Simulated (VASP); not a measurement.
Wanted: the native input for a VASP 6.6.1 run.

```
Task                   : single point
Functional             : PBE
Potentials or basis    : VASP PAW PBE potentials, release 64 (Al, C)
Cutoff                 : 520 eV
k mesh                 : 9 × 9 × 1
Occupations            : gaussian, width 0.1 eV
Spin                   : no spin polarisation
Dipole correction      : yes
Further INCAR settings : ALGO = Normal; EDIFF = 1e-06; NBANDS = 12; NELMDL = -8
```

The structure of Al2C lies in POSCAR:

```
Al2C
1.0
    3.1192563577      0.0000000000      0.0000000000
   -1.5596281788      2.7013552467      0.0000000000
    0.0000000000      0.0000000000     27.6398304000
Al C
2 1
Direct
    0.3333333333      0.6666666667      0.2515037290
    0.6666666667      0.3333333333      0.3273710241
    0.0000000000      0.0000000000      0.2894373766
```

The cell was generated, and may not be a known phase.

The input as run:

INCAR

```
ALGO     = Normal         # electronic algorithm
DIPOL    = 0.5 0.5 0.289
EDIFF    = 1E-6           # SCF threshold, eV
ENCUT    = 520            # plane-wave cutoff, eV
GGA      = PE             # functional
GGA_COMPAT= False        
IDIPOL   = 3            
ISIF     = 2              # what is computed and relaxed
ISMEAR   = 0              # smearing method
LASPH    = True           # aspherical terms in the spheres
LCHARG   = False          # write CHGCAR
LDIPOL   = True         
LREAL    = False          # projectors in reciprocal space
LWAVE    = False          # write WAVECAR
NBANDS   = 12             # bands
NELM     = 120            # most SCF steps
NELMDL   = -8           
PREC     = Accurate       # precision mode
SIGMA    = 0.1            # smearing width, eV
```

KPOINTS

```
k-points
0
Gamma
  9 9 1
```

Potentials or basis: VASP PAW PBE potentials, release 64 (Al, C).

The run is started by

```sh
$ cat potpaw_PBE.64/Al/POTCAR potpaw_PBE.64/C/POTCAR > POTCAR
$ mpirun -np 1 vasp_std > vasp.out
```

Results of the run:

```yaml
Largest_force: 0.039 eV/Å
Band_gap_on_the_k_mesh: zero (bands 5 and 6 overlap by 0.35 eV)
```

Wall time 44 s on 1 thread of Intel Xeon 8481C (shared host), peak memory 0.34 GiB.
